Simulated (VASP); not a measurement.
Nb, 1 atom in the cell. Symmetry: Im-3m, No. 229, cubic system. The conventional cell has a = 3.313 Å, b = 3.313 Å, c = 3.313 Å, α = 90.00°, β = 90.00°, γ = 90.00°. Within 3.8 Å of Nb (site symmetry m-3m) lie 14 Nb at 2.87 to 3.31 Å. 

```yaml
Program: VASP 6.6.1
Task: single point
Functional: PBE
Potentials_or_basis: VASP PAW PBE potentials, release 64 (Nb_sv)
Cutoff: 500 eV
k_mesh: 18 × 18 × 18
Occupations: fermi-dirac, width 0.15 eV
Spin: no spin polarisation
Dipole_correction: no
Further_INCAR_settings: ALGO = Normal; EDIFF = 1e-06; NBANDS = 12
```

Potentials or basis: VASP PAW PBE potentials, release 64 (Nb_sv).

Command:

```console
$ cat potpaw_PBE.64/Nb_sv/POTCAR > POTCAR
$ mpirun -np 1 vasp_std > vasp.out
```

Hardware: 1 thread of Intel Xeon 8481C, with other jobs on the host.

How long does it take, and how much memory?

Run time: 51 s on 1 thread of Intel Xeon 8481C, on a shared host, peak memory 0.16 GiB. Counts: scf iterations 12, k points 195.
